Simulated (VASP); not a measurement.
Here is a VASP 6.6.1 calculation.

The input INCAR:

```
SYSTEM = Cs
PREC = Accurate
ENCUT = 520
EDIFF = 1E-8
ISMEAR = -1
SIGMA = 0.05
LREAL = .FALSE.
LASPH = .TRUE.
NELM = 80
ALGO = Normal
ISIF = 2
LWAVE = .FALSE.
LCHARG = .FALSE.
GGA = PE
LEFG = .TRUE.
NBANDS = 16
```

The input KPOINTS:

```
Automatic mesh
0
G
  11 11 11
  0 0 0
```

POSCAR

```
Cs
1.0
    0.0000000000      5.6952488109      5.6952488109
    5.6952488109      0.0000000000      5.6952488109
    5.6952488109      5.6952488109      0.0000000000
Cs
2
Direct
    0.0000000000      0.0000000000      0.0000000000
    0.2500000000      0.2500000000      0.2500000000
```

Potentials or basis: VASP PAW PBE potentials, release 64 (Cs_sv).

Launch:

```bash
$ cat potpaw_PBE.64/Cs_sv/POTCAR > POTCAR
$ mpirun -np 1 vasp_std > vasp.out
```

Problem. What does it give for the pressure?

Solution. 0.0 GPa.

Cost: the VASP run behind this (2 atoms in its input) took 4.9 min of wall time on one MPI rank of Intel Xeon 8481C. The host was shared with other jobs.
